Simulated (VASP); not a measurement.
A run of VASP 6.6.1 is set up as follows.

Contents of POSCAR:

```
EuS
1.0
    0.0000000000      2.8969871117      2.8969871117
    2.8969871117      0.0000000000      2.8969871117
    2.8969871117      2.8969871117      0.0000000000
Eu S
1 1
Direct
    0.0000000000      0.0000000000      0.0000000000
    0.5000000000      0.5000000000      0.5000000000
```

The input INCAR.step1:

```
PREC = Accurate ; ENCUT = 800
ISMEAR = 0 ; SIGMA = 0.05
LREAL = F ; LASPH = T
NELM = 200 ; ISPIN = 2
MAGMOM = 7.46 0 ; LMAXMIX = 6
NBANDS = 22 ; GGA = PE
ALGO = Normal ; EDIFF = 1E-5
LWAVE = T ; LCHARG = F
GGA_COMPAT = F
```

The input INCAR.step2:

```
PREC = Accurate ; ENCUT = 800
EDIFF = 1E-6 ; ISMEAR = 0
SIGMA = 0.05 ; LREAL = F
LASPH = T ; NELM = 200
ALGO = Normal ; ISIF = 2
LWAVE = F ; LCHARG = T
ISPIN = 2 ; MAGMOM = 7.46 0
LORBIT = 11 ; LMAXMIX = 6
METAGGA = R2SCAN ; LMIXTAU = T
LELF = T ; LVHAR = T
NBANDS = 22 ; ISTART = 1
GGA_COMPAT = F
```

Contents of KPOINTS:

```
regular mesh
0
Gamma
  10 10 10
```

Potentials or basis: VASP PAW PBE potentials, release 64 (Eu, S).

The run is started by

```bash
$ cat potpaw_PBE.64/Eu/POTCAR potpaw_PBE.64/S/POTCAR > POTCAR
$ cp INCAR.step1 INCAR
$ mpirun -np 1 vasp_std > vasp.out
$ cp INCAR.step2 INCAR
$ mpirun -np 1 vasp_std > vasp.out
```

(1) Predict the net moment.

(2) Predict the site moments.

Results:

(1) 6.98 μB per cell.

(2) Eu +6.51; S -0.09 μB.

Caveat: a cell with one magnetic atom can't hold antiferromagnetic order, which such compounds often take.

Cost: the r2SCAN single point behind this (2 atoms in its input) needed 12 min of wall time on one MPI rank of Intel Xeon Platinum 8488C (Sapphire Rapids). The host was shared with other jobs, which can slow a run.
